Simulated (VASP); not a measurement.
Write the native input for VASP 6.6.1 that does the following.

* Task: single point
* Functional: PBE
* Potentials or basis: VASP PAW PBE potentials, release 64 (Y_sv, N)
* Cutoff: 600 eV
* k mesh: 8 × 8 × 8
* Occupations: fermi-dirac, width 0.02 eV
* Spin: no spin polarisation
* Dipole correction: no
* Further INCAR settings: ALGO = Normal; EDIFF = 1e-06; NBANDS = 15

The structure of YN lies in POSCAR:

```
YN
1.0
    0.0000000000      2.6337218759      2.6337218759
    2.5773602277      0.0000000000      2.6337218759
    2.5773602277      2.6337218759      0.0000000000
Y N
1 1
Direct
    0.0000000000      0.0000000000      0.0000000000
    0.2500000000      0.2500000000      0.2500000000
```

This cell differs from its parent crystal: uniaxial x strain -2.1%.

The input as run:

INCAR

```
SYSTEM = YN
  PREC = Accurate
  ENCUT = 600
  EDIFF = 1E-6
  ISMEAR = -1
  SIGMA = 0.02
  LREAL = .False.
  LASPH = .True.
  NELM = 120
  ALGO = Normal
  ISIF = 2
  LWAVE = .False.
  LCHARG = .False.
  GGA = PE
  NBANDS = 15
  GGA_COMPAT = .False.
```

KPOINTS

```
Automatic mesh
0
Gamma
  8 8 8
  0 0 0
```

Potentials or basis: VASP PAW PBE potentials, release 64 (Y_sv, N).

The run is started by

```console
$ cat potpaw_PBE.64/Y_sv/POTCAR potpaw_PBE.64/N/POTCAR > POTCAR
$ mpirun -np 1 vasp_std > vasp.out
```

Results of the run:

```yaml
Pressure: 3.0 GPa
Band_gap_on_the_k_mesh: 2.07 eV (least direct gap 2.15 eV)
```

Caveat: the cell differs from its parent crystal (uniaxial x strain -2.1%); the cell stands under pressure; the structure was generated, so it needn't be the stable form of YN.

It took 38 s on 1 thread of Intel(R) Xeon(R) Platinum 8375C CPU @ 2.90GHz (Ice Lake) (shared host), peak memory 0.21 GiB.
